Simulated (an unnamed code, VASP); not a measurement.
**Two plane-wave programs on Pt**

The input POSCAR:

```
Pt
1.0
    2.6226323350      0.0000000000      0.0000000000
   -1.3113161675      2.5103468823      0.0000000000
    0.0000000000      0.0000000000      4.7921340000
Pt
2
Direct
    0.6666666667      0.3333333333      0.7500000000
    0.3333333333      0.6666666667      0.2500000000
```

The input INCAR.step1:

```
SYSTEM = Pt
  PREC = Accurate
  ENCUT = 520
  ISMEAR = 0
  SIGMA = 0.15
  LREAL = .False.
  LASPH = .True.
  NELM = 80
  NBANDS = 17
  GGA = PE
  ALGO = Normal
  EDIFF = 1E-4
  LWAVE = .True.
  LCHARG = .False.
```

Contents of INCAR.step2:

```
SYSTEM = Pt
  PREC = Accurate
  ENCUT = 520
  EDIFF = 1E-7
  ISMEAR = 0
  SIGMA = 0.15
  LREAL = .False.
  LASPH = .True.
  NELM = 80
  ALGO = Normal
  ISIF = 2
  LWAVE = .False.
  LCHARG = .False.
  METAGGA = R2SCAN
  LMIXTAU = .True.
  NBANDS = 17
  ISTART = 1
```

KPOINTS

```
Automatic mesh
0
Gamma
  18 18 10
  0 0 0
```

Input for the unnamed code:

```yaml
crystal:
  lattice:
    - [2.622632335, 0.0, 0.0]
    - [-1.3113161675, 2.5103468823, 0.0]
    - [0.0, 0.0, 4.792134]
  atoms:
    - { symbol: Pt, position: [0.6666666667, 0.3333333333, 0.75] }
    - { symbol: Pt, position: [0.3333333333, 0.6666666667, 0.25] }
basis:
  ecutwfc: 500
kpoints:
  mp_grid: { grid: [18, 18, 10] }
hamiltonian:
  xc: r2scan
scf:
  occupations: { method: gaussian, width: 0.15 }
output:
  forces: true
  stress: true
  eigenvalues: true
  write_density: true
  write_potential: true
  elf: true
  volumetric_format: npy
```

Change from the starting cell: strain -0.0500 x Voigt [1, -1, 0, 0, 0, 0], atoms carried along.

Alike in both runs: task single point; functional r2SCAN; k mesh 18 × 18 × 10; occupations gaussian, width 0.15 eV; no spin polarisation.

|  | VASP | unnamed code |
| --- | --- | --- |
| version | VASP 6.6.1 | unnamed code |
| potentials or method | VASP PAW PBE potentials, release 64 (Pt) | scalar-relativistic, plane waves, PAW |
| plane-wave cutoff (eV) | 520 | 500 |
| valence electrons in the cell | 20 | 36 |

|  | VASP | unnamed code | unnamed code less VASP |
| --- | --- | --- | --- |
| gap on the k mesh at the Fermi level (eV) | none | none | - |
| pressure (GPa) | -2.8 | -3.3 | -0.58 |
| traceless stress, the component that is largest in VASP (GPa) | 14.38 | 14.15 | -0.228 |
| rms of the force components (eV/Å) | 0.010 | 0.009 | -0.0006 |

VASP's potentials were made for PBE, not for r2SCAN. Atom by atom the forces differ by 0.001 eV/Å (rms over components). A gap of «none» marks a metal or a gap that the smearing closes. With one functional, cell and mesh, what is left measures potentials, basis and numerics. VASP's potentials hold 20 valence electrons a cell and the unnamed code's 36, so a difference there can come from the potentials and not from the codes.

Spin-orbit coupling is off throughout.

Cost of the runs:

|  | unnamed code | VASP |
| --- | --- | --- |
| wall time | 87 s | not given |
| run on | 1 thread | 1 core |
| processor | Intel Xeon at 2.5 GHz (Skylake/Cascade Lake) | virtual AMD Turin |
| launch command | `dft run input.yaml --threads 1 --pin off --max-ram 2560MiB --backend cpu --events-out ev --progress --plain --runs-dir out` | `mpirun -np 1 vasp_std > vasp.out` |

Each run was timed once on a host shared with other jobs, which can slow it. A run may also have computed things that aren't shown. The unnamed code was a development build.
